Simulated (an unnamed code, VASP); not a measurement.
GaN: VASP beside the unnamed code

The input POSCAR:

```
GaN
1.0
    0.0109964603      2.1798827639      2.1674129914
    2.1784094517      0.0000000000      2.1784094517
    2.1467012120      2.1591709844      0.0317082398
Ga N
1 1
Direct
    0.0000000000      0.0496741657      0.0000000000
    0.5000000000      0.4503258343      0.5000000000
```

Contents of INCAR.step1:

```
ALGO = Normal
EDIFF = 1E-4
ENCUT = 520
GGA = PE
ISMEAR = 0
LASPH = True
LCHARG = False
LREAL = False
LWAVE = True
NBANDS = 16
NELM = 60
PREC = Accurate
SIGMA = 0.02
```

File INCAR.step2:

```
ALGO = Normal
EDIFF = 1E-7
ENCUT = 520
ISIF = 2
ISMEAR = 0
ISTART = 1
LASPH = True
LCHARG = False
LMIXTAU = True
LREAL = False
LWAVE = False
METAGGA = R2SCAN
NBANDS = 16
NELM = 60
PREC = Accurate
SIGMA = 0.02
```

KPOINTS

```
k-points
0
Gamma
  12 12 12
```

Input for the unnamed code:

```yaml
crystal:
  lattice:
    - [0.0109964603, 2.1798827639, 2.1674129914]
    - [2.1784094517, 0.0, 2.1784094517]
    - [2.146701212, 2.1591709844, 0.0317082398]
  atoms:
    - { symbol: Ga, position: [0.0, 0.0496741657, 0.0] }
    - { symbol: "N", position: [0.5, 0.4503258343, 0.5] }
basis:
  ecutwfc: 500
kpoints:
  mp_grid: { grid: [12, 12, 12] }
hamiltonian:
  xc: r2scan
scf:
  occupations: { method: gaussian, width: 0.02 }
output:
  forces: true
  stress: true
  eigenvalues: true
```

Alike in both runs: task single point; functional r2SCAN; k mesh 12 × 12 × 12; occupations gaussian, width 0.02 eV; no spin polarisation.

|  | VASP | unnamed code |
| --- | --- | --- |
| version | VASP 6.6.1 | unnamed code |
| potentials or method | VASP PAW PBE potentials, release 64 (Ga_d, N), cutoff 520 eV | scalar-relativistic, plane waves, PAW |
| valence electrons in the cell | 18 | 18 |

|  | VASP | unnamed code | unnamed code less VASP |
| --- | --- | --- | --- |
| gap on the k mesh at the Fermi level (eV) | 0.81 | 0.84 | +0.033 |
| least direct gap on the mesh (eV) | 2.20 | 2.19 | -0.016 |
| pressure (GPa) | -4.5 | -5.5 | -1.02 |
| traceless stress, the component that is largest in VASP (GPa) | -12.11 | -11.72 | +0.391 |
| rms of the force components (eV/Å) | 0.392 | 0.349 | -0.0429 |

VASP's potentials were made for PBE, not for r2SCAN. Atom by atom the forces differ by 0.043 eV/Å (rms over components). The functional is the same, so the differences come from potentials, cutoffs and numerics.

Time and hardware:

- unnamed code: 36 s of wall time on 1 thread (processor not recorded), started by `dft run input.yaml --threads 1 --pin off --max-ram 2560MiB --backend cpu --events-out ev --progress --plain --runs-dir out`.

Each time is that of a single run on a shared host, so it is rough. A run may also have computed things that aren't shown. The unnamed code was a development build.
